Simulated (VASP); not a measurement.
# Zr4Cl (Pm-3m) in VASP: a series of runs

Zr4Cl is run at these levels: PBE; tasks: single point, relaxation of cell and atoms.

All numbers are computed with VASP 6.6.1; they aren't measurements. Logs are shortened: lines on timing, memory, paths and dates and some standing lists are left out, and cuts for length are marked.

### Step 1. The cell of the first run

It takes space group Pm-3m (No. 221, cubic). Conventional cell: a = 4.829 Å, b = 4.829 Å, c = 4.829 Å, α = 90.00°, β = 90.00°, γ = 90.00°. Within 3.2 Å of Zr (site symmetry 4/mmm) lie 2 Cl at 2.41 Å. Within 4.5 Å of Zr (site symmetry m-3m) lie 12 Zr at 3.41 Å and 8 Cl at 4.18 Å. Cl (site symmetry m-3m) has 6 Zr at 2.41 Å within 3.2 Å.

The cell was generated, and may not be a known phase.

### Step 2. Single point, PBE

File INCAR:

```
SYSTEM = Zr4Cl
ALGO = Normal
EDIFF = 1E-6
ENCUT = 500
GGA = PE
GGA_COMPAT = .FALSE.
ISIF = 2
ISMEAR = 0
LASPH = .TRUE.
LCHARG = .FALSE.
LREAL = .FALSE.
LWAVE = .FALSE.
NBANDS = 36
NELM = 120
PREC = Accurate
SIGMA = 0.2
```

File KPOINTS:

```
k-points
0
G
  4 4 4
  0 0 0
```

File POSCAR:

```
Zr4Cl
1.0
    4.8294347675      0.0000000000      0.0000000000
    0.0000000000      4.8294347675      0.0000000000
    0.0000000000      0.0000000000      4.8294347675
Zr Cl
4 1
Direct
    0.0000000000      0.5000000000      0.5000000000
    0.5000000000      0.5000000000      0.0000000000
    0.5000000000      0.0000000000      0.5000000000
    0.0000000000      0.0000000000      0.0000000000
    0.5000000000      0.5000000000      0.5000000000
```

Potentials or basis: VASP PAW PBE potentials, release 64 (Zr_sv, Cl).

Run with:

```bash
cat potpaw_PBE.64/Zr_sv/POTCAR potpaw_PBE.64/Cl/POTCAR > POTCAR
mpirun -np 1 vasp_std > vasp.out
```

OUTCAR:

```text
SYSTEM = Zr4Cl
   EDIFF = 1E-6
   ENCUT = 500
   GGA = PE
   ISIF = 2
   ISMEAR = 0
   LASPH = .TRUE.
   LREAL = .FALSE.
   NELM = 120
   PREC = Accurate

 ion  position               nearest neighbor table
   1  0.000  0.500  0.500-   5 2.41   5 2.41   4 3.41   2 3.41   2 3.41   4 3.41   3 3.41   4 3.41
                             4 3.41   2 3.41   3 3.41   3 3.41   2 3.41   3 3.41
   2  0.500  0.500  0.000-   5 2.41   5 2.41   4 3.41   1 3.41   1 3.41   3 3.41   3 3.41   3 3.41
                             4 3.41   3 3.41   1 3.41   4 3.41   1 3.41   4 3.41
   3  0.500  0.000  0.500-   5 2.41   5 2.41   4 3.41   1 3.41   2 3.41   4 3.41   1 3.41   2 3.41
                             2 3.41   2 3.41   1 3.41   4 3.41   4 3.41   1 3.41
   4  0.000  0.000  0.000-   1 3.41   2 3.41   3 3.41   1 3.41   3 3.41   1 3.41   2 3.41   1 3.41
                             2 3.41   3 3.41   3 3.41   2 3.41
   5  0.500  0.500  0.500-   1 2.41   2 2.41   3 2.41   2 2.41   3 2.41   1 2.41

  LATTYP: Found a simple cubic cell.
 ALAT       =     4.8294347675

  Lattice vectors:

 A1 = (   4.8294347675,   0.0000000000,   0.0000000000)
 A2 = (   0.0000000000,   4.8294347675,   0.0000000000)
 A3 = (   0.0000000000,   0.0000000000,   4.8294347675)

Analysis of symmetry for initial positions (statically):
=====================================================================
 Subroutine PRICEL returns:
 Original cell was already a primitive cell.

 Routine SETGRP: Setting up the symmetry group for a
 simple cubic supercell.

 Subroutine GETGRP returns: Found 48 space group operations
 (whereof 48 operations were pure point group operations)
 out of a pool of 48 trial point group operations.

The static configuration has the point symmetry O_h .

Analysis of symmetry for dynamics (positions and initial velocities):
=====================================================================
 Subroutine PRICEL returns:
 Original cell was already a primitive cell.

 Routine SETGRP: Setting up the symmetry group for a
 simple cubic supercell.

 Subroutine GETGRP returns: Found 48 space group operations
 (whereof 48 operations were pure point group operations)
 out of a pool of 48 trial point group operations.

The dynamic configuration has the point symmetry O_h .

 Subroutine INISYM returns: Found 48 space group operations
 (whereof 48 operations are pure point group operations),
 and found     1 'primitive' translations

----------------------------------------------------------------------------------------

                                     Primitive cell

  volume of cell :     112.6390

  direct lattice vectors                    reciprocal lattice vectors
     4.829434767  0.000000000  0.000000000     0.207063569  0.000000000  0.000000000
     0.000000000  4.829434767  0.000000000     0.000000000  0.207063569  0.000000000
     0.000000000  0.000000000  4.829434767     0.000000000  0.000000000  0.207063569

  length of vectors
     4.829434767  4.829434767  4.829434767     0.207063569  0.207063569  0.207063569

  position of ions in fractional coordinates (direct lattice)
     0.000000000  0.500000000  0.500000000
     0.500000000  0.500000000  0.000000000
     0.500000000  0.000000000  0.500000000
     0.000000000  0.000000000  0.000000000
     0.500000000  0.500000000  0.500000000

  ion indices of the primitive-cell ions
   primitive index   ion index
                 1           1
                 2           2
                 3           3
                 4           4
                 5           5

----------------------------------------------------------------------------------------

 KPOINTS: k-points

Automatic generation of k-mesh.
 Grid dimensions read from file:
 generate k-points for:    4    4    4

 Generating k-lattice:

  Cartesian coordinates                     Fractional coordinates (reciprocal lattice)
     0.051765892  0.000000000  0.000000000     0.250000000  0.000000000  0.000000000
     0.000000000  0.051765892  0.000000000     0.000000000  0.250000000  0.000000000
     0.000000000  0.000000000  0.051765892     0.000000000  0.000000000  0.250000000

  Length of vectors
     0.051765892  0.051765892  0.051765892

  Shift w.r.t. Gamma in fractional coordinates (k-lattice)
     0.000000000  0.000000000  0.000000000

 Subroutine IBZKPT returns following result:
 ===========================================

 Found     10 irreducible k-points:

 Following reciprocal coordinates:
            Coordinates               Weight
  0.000000  0.000000  0.000000      1.000000
  0.250000  0.000000  0.000000      6.000000
  0.500000  0.000000  0.000000      3.000000
  0.250000  0.250000  0.000000     12.000000
  0.500000  0.250000  0.000000     12.000000
  0.500000  0.500000  0.000000      3.000000
  0.250000  0.250000  0.250000      8.000000
  0.500000  0.250000  0.250000     12.000000
  0.500000  0.500000  0.250000      6.000000
[... 77 lines left out ...]
      1     -40.4948      2.00000
      2     -40.4159      2.00000
      3     -40.3972      2.00000
      4     -40.3972      2.00000
      5     -18.9654      2.00000
      6     -18.9654      2.00000
[... 28 lines left out ...]
     35      12.1207      0.00000
     36      12.1207      0.00000

 k-point     2 :       0.2500    0.0000    0.0000
  band No.  band energies     occupation
      1     -40.4814      2.00000
      2     -40.4217      2.00000
      3     -40.4042      2.00000
      4     -40.3971      2.00000
      5     -18.9852      2.00000
      6     -18.9415      2.00000
[... 28 lines left out ...]
     35      11.6463      0.00000
     36      11.7147      0.00000

 k-point     3 :       0.5000    0.0000    0.0000
  band No.  band energies     occupation
      1     -40.4514      2.00000
      2     -40.4480      2.00000
      3     -40.4076      2.00000
      4     -40.3970      2.00000
      5     -19.0109      2.00000
      6     -18.9149      2.00000
[... 28 lines left out ...]
     35      10.6580      0.00000
     36      11.0014      0.00000

 k-point     4 :       0.2500    0.2500    0.0000
  band No.  band energies     occupation
      1     -40.4701      2.00000
      2     -40.4229      2.00000
      3     -40.4094      2.00000
      4     -40.4017      2.00000
      5     -19.1452      2.00000
      6     -18.9199      2.00000
[... 28 lines left out ...]
     35      11.3992      0.00000
     36      11.7446      0.00000

 k-point     5 :       0.5000    0.2500    0.0000
  band No.  band energies     occupation
      1     -40.4459      2.00000
      2     -40.4403      2.00000
      3     -40.4130      2.00000
      4     -40.4042      2.00000
      5     -19.2320      2.00000
      6     -18.8963      2.00000
[... 28 lines left out ...]
     35      10.7098      0.00000
     36      10.7814      0.00000

 k-point     6 :       0.5000    0.5000    0.0000
  band No.  band energies     occupation
      1     -40.4373      2.00000
      2     -40.4225      2.00000
      3     -40.4215      2.00000
      4     -40.4215      2.00000
      5     -19.3504      2.00000
      6     -18.8764      2.00000
[... 28 lines left out ...]
     35      10.6263      0.00000
     36      10.6660      0.00000

 k-point     7 :       0.2500    0.2500    0.2500
  band No.  band energies     occupation
      1     -40.4607      2.00000
      2     -40.4240      2.00000
      3     -40.4093      2.00000
      4     -40.4093      2.00000
      5     -19.3054      2.00000
      6     -18.7863      2.00000
[... 28 lines left out ...]
     35      10.9340      0.00000
     36      12.1253      0.00000

 k-point     8 :       0.5000    0.2500    0.2500
  band No.  band energies     occupation
      1     -40.4423      2.00000
      2     -40.4347      2.00000
      3     -40.4165      2.00000
      4     -40.4092      2.00000
      5     -19.4106      2.00000
      6     -18.7638      2.00000
[... 28 lines left out ...]
     35      11.4800      0.00000
     36      11.8860      0.00000

 k-point     9 :       0.5000    0.5000    0.2500
  band No.  band energies     occupation
      1     -40.4372      2.00000
      2     -40.4219      2.00000
      3     -40.4215      2.00000
      4     -40.4215      2.00000
      5     -19.5314      2.00000
      6     -18.7240      2.00000
[... 28 lines left out ...]
     35      11.1877      0.00000
     36      11.7829      0.00000

 k-point    10 :       0.5000    0.5000    0.5000
  band No.  band energies     occupation
      1     -40.4371      2.00000
      2     -40.4214      2.00000
      3     -40.4214      2.00000
      4     -40.4214      2.00000
      5     -19.6597      2.00000
      6     -18.6792      2.00000
[... 28 lines left out ...]
     35      11.6854      0.00000
     36      12.5150      0.00000

------------------------ aborting loop because EDIFF is reached ----------------------------------------

  FORCE on cell =-STRESS in cart. coord.  units (eV):
  Direction    XX          YY          ZZ          XY          YZ          ZX
  --------------------------------------------------------------------------------------
  -------------------------------------------------------------------------------------
  Total        0.0973365      0.0973365      0.0973365      0.0000000      0.0000000     -0.0000000
  in kB        1.3845146      1.3845146      1.3845146      0.0000000      0.0000000     -0.0000000
  external PRESSURE =       1.3845146 kB  Pullay stress =       0.0000000 kB

 VOLUME and BASIS-vectors are now :
 -----------------------------------------------------------------------------
  energy-cutoff  :      500.00
  volume of cell :      112.64
      direct lattice vectors                 reciprocal lattice vectors
     4.829434767  0.000000000  0.000000000     0.207063569  0.000000000  0.000000000
     0.000000000  4.829434767  0.000000000     0.000000000  0.207063569  0.000000000
     0.000000000  0.000000000  4.829434767     0.000000000  0.000000000  0.207063569

 POSITION                                       TOTAL-FORCE (eV/Angst)
 -----------------------------------------------------------------------------------
      0.00000      2.41472      2.41472         0.000000      0.000000      0.000000
      2.41472      2.41472      0.00000         0.000000      0.000000      0.000000
      2.41472      0.00000      2.41472         0.000000      0.000000      0.000000
      0.00000      0.00000      0.00000         0.000000      0.000000      0.000000
      2.41472      2.41472      2.41472         0.000000      0.000000      0.000000
 -----------------------------------------------------------------------------------
    total drift:                                0.000000      0.000000      0.000000

  FREE ENERGIE OF THE ION-ELECTRON SYSTEM (eV)
  ---------------------------------------------------
  free  energy   TOTEN  =       -36.6416654002 eV

  energy  without entropy=      -36.5619310074  energy(sigma->0) =      -36.60179820
```

Run time: 54 s. Hardware: 1 thread of Intel Xeon 8481C, shared host; peak memory 0.21 GiB.

What came out:

| Property | Result |
| --- | --- |
| Free energy | -36.6417 eV |
| Pressure | 0.1 GPa |
| Band gap on the k mesh | zero (an odd number of electrons rules out a gap without spin polarisation) |

Levels at points of the mesh, in eV from the Fermi level:
| k point | band 23 | band 24 | band 25 | band 26 | band 27 | band 28 | band 29 | band 30 | band 31 | band 32 |
| --- | --- | --- | --- | --- | --- | --- | --- | --- | --- | --- |
| (0.00, 0.00, 0.00) | -2.70 | -2.70 | -2.44 | -2.44 | 0.26 | 0.26 | 0.26 | 0.57 | 0.57 | 3.03 |
| (0.50, 0.00, 0.00) | -2.16 | -1.41 | -1.35 | -1.35 | -0.75 | 0.30 | 0.30 | 0.66 | 0.68 | 1.41 |
| (0.50, 0.50, 0.00) | -1.50 | -1.27 | -1.27 | -1.23 | -0.53 | -0.11 | 0.16 | 0.16 | 1.46 | 1.54 |
| (0.50, 0.50, 0.50) | -1.75 | -1.75 | 0.13 | 0.13 | 0.13 | 0.34 | 0.34 | 0.34 | 0.67 | 0.67 |

### Step 3. Single point, PBE

This run uses another cell than the first one, of 22.61 Å³/atom.

File INCAR:

```
PREC = Accurate ; ENCUT = 500
EDIFF = 1E-6 ; ISMEAR = 0
SIGMA = 0.2 ; LREAL = F
LASPH = T ; NELM = 120
ALGO = Normal ; ISIF = 2
LWAVE = F ; LCHARG = F
GGA = PE ; NBANDS = 36
GGA_COMPAT = F
```

File KPOINTS:

```
regular mesh
0
Gamma
  4 4 4
```

File POSCAR:

```
Zr4Cl
1.0
    4.8352915544      0.0000000000      0.0000000000
    0.0000000000      4.8352915544      0.0000000000
    0.0000000000      0.0000000000      4.8352915544
Zr Cl
4 1
Direct
    0.5000000000      0.0000000000      0.0000000000
    0.0000000000      0.5000000000      0.0000000000
    0.0000000000      0.0000000000      0.5000000000
    0.5000000000      0.5000000000      0.5000000000
    0.0000000000      0.0000000000      0.0000000000
```

Potentials or basis: VASP PAW PBE potentials, release 64 (Zr_sv, Cl).

Run with:

```bash
cat potpaw_PBE.64/Zr_sv/POTCAR potpaw_PBE.64/Cl/POTCAR > POTCAR
mpirun -np 1 vasp_std > vasp.out
```

It took 46 s on 1 thread of Intel Xeon 8481C, shared host; peak memory 0.21 GiB.

Results (log left out):

```yaml
Free_energy: -36.6418 eV
Pressure: -0.3 GPa
Band_gap_on_the_k_mesh: zero (an odd number of electrons rules out a gap without spin polarisation)
```

Levels at points of the mesh, in eV from the Fermi level:
```csv
k point,band 24,band 25,band 26,band 27,band 28,band 29,band 30,band 31
"(0.00, 0.00, 0.00)",-2.69,-2.43,-2.43,0.26,0.26,0.26,0.56,0.56
"(0.50, 0.00, 0.00)",-1.41,-1.35,-1.35,-0.74,0.30,0.30,0.66,0.68
"(0.50, 0.50, 0.00)",-1.26,-1.26,-1.23,-0.53,-0.11,0.16,0.16,1.45
"(0.50, 0.50, 0.50)",-1.75,0.12,0.12,0.12,0.34,0.34,0.34,0.67
```

### Step 4. Relaxation of cell and atoms, PBE

This run uses another cell than the first one, of 17.19 Å³/atom.

File INCAR:

```
SYSTEM = Zr4Cl
PREC     = Accurate       ! precision mode
ENCUT    = 500            ! plane-wave cutoff, eV
EDIFF    = 1E-7           ! SCF threshold, eV
ISMEAR   = 0              ! smearing method
SIGMA    = 0.2            ! smearing width, eV
LREAL    = .FALSE.        ! projectors in reciprocal space
LASPH    = .TRUE.         ! aspherical terms in the spheres
NELM     = 120            ! most SCF steps
ALGO     = Normal         ! electronic algorithm
ISIF     = 3              ! what is computed and relaxed
LWAVE    = .FALSE.        ! write WAVECAR
LCHARG   = .FALSE.        ! write CHGCAR
GGA      = PE             ! functional
IBRION   = 2              ! ionic algorithm
NSW      = 36             ! ionic steps
EDIFFG   = -0.08          ! ionic threshold
GGA_COMPAT= .FALSE.      
NELMIN   = 4
```

File KPOINTS:

```
regular mesh
0
G
  4 4 4
  0 0 0
```

File POSCAR:

```
Zr4Cl
1.0
    4.4129795600      0.0000000000      0.0000000000
    0.0000000000      4.4129795600      0.0000000000
    0.0000000000      0.0000000000      4.4129795600
Zr Cl
4 1
Direct
    0.0000000000      0.5000000000      0.5000000000
    0.5000000000      0.5000000000      0.0000000000
    0.5000000000      0.0000000000      0.5000000000
    0.0000000000      0.0000000000      0.0000000000
    0.5000000000      0.5000000000      0.5000000000
```

Run with:

```bash
cat potpaw_PBE.64/Zr_sv/POTCAR potpaw_PBE.64/Cl/POTCAR > POTCAR
mpirun -np 1 vasp_std > vasp.out
```

Wall time 2.5 min (1 thread of Intel Xeon 8481C, shared host); peak memory 0.19 GiB.

Results (log left out):

| Property | Result |
| --- | --- |
| Free energy | -36.6296 eV |
| Relaxed volume | 22.55 Å³/atom |
| Relaxed cell | a = 4.831 Å, b = 4.831 Å, c = 4.831 Å, α = 90.00°, β = 90.00°, γ = 90.00° |
| Space group after relaxing (to 0.1 Å) | Pm-3m (No. 221) |
| Energy gained by relaxing | 683.2 meV/atom |
| Ionic steps | 5 |
| Pressure after relaxing | 0.0 GPa |
| Band gap on the k mesh | zero (an odd number of electrons rules out a gap without spin polarisation) |

Step by step:
```
step  energy change (eV)  largest force (eV/Å)  pressure (GPa)  volume (Å³)
   1              0.0000                0.0000           51.21        85.94
   2              1.6917                0.0000          -17.82       173.98
   3             -3.3857                0.0000           -2.91       116.02
   4             -3.4136                0.0000           -0.87       113.67
   5             -3.4162                0.0000            0.01       112.73
```

Final structure:
```yaml
crystal:
  lattice:
    - [4.83071, 0.00000, 0.00000]
    - [0.00000, 4.83071, 0.00000]
    - [0.00000, 0.00000, 4.83071]
  atoms:
    - { symbol: Zr, position: [0.00000, 0.50000, 0.50000] }
    - { symbol: Zr, position: [0.50000, 0.50000, 0.00000] }
    - { symbol: Zr, position: [0.50000, 0.00000, 0.50000] }
    - { symbol: Zr, position: [0.00000, 0.00000, 0.00000] }
    - { symbol: Cl, position: [0.50000, 0.50000, 0.50000] }
```

Levels at points of the mesh, in eV from the Fermi level:
```tsv
k point	band 24	band 25	band 26	band 27	band 28	band 29	band 30	band 31
(0.00, 0.00, 0.00)	-2.70	-2.44	-2.44	0.26	0.26	0.26	0.57	0.57
(0.50, 0.00, 0.00)	-1.41	-1.35	-1.35	-0.75	0.30	0.30	0.66	0.68
(0.50, 0.50, 0.00)	-1.27	-1.27	-1.23	-0.53	-0.11	0.16	0.16	1.46
(0.50, 0.50, 0.50)	-1.75	0.13	0.13	0.13	0.34	0.34	0.34	0.67
```

Caveat: the volume moved by over 15 % at a fixed basis, so the end points are rough.

### Step 5. Summary

```tsv
task	cell	gap on the mesh (eV)	pressure (GPa)
single point	a = 4.829 Å, 5 atoms	none	0.1
single point	a = 4.835 Å, 5 atoms	none	-0.3
relaxation of cell and atoms	relaxed from a = 4.413 Å, 5 atoms	none	0.0
```

Alike in all rows: level PBE; potentials or basis VASP PAW PBE potentials, release 64 (Zr_sv, Cl); no spin polarisation; k mesh 4 × 4 × 4; cutoff (eV) 500; smearing gaussian 0.2 eV.

Caveats: the volume moved by over 15 % at a fixed basis, so the end points are rough (at least some runs).

Total energies depend on the potentials used, so only differences within one code and one set of settings carry meaning.
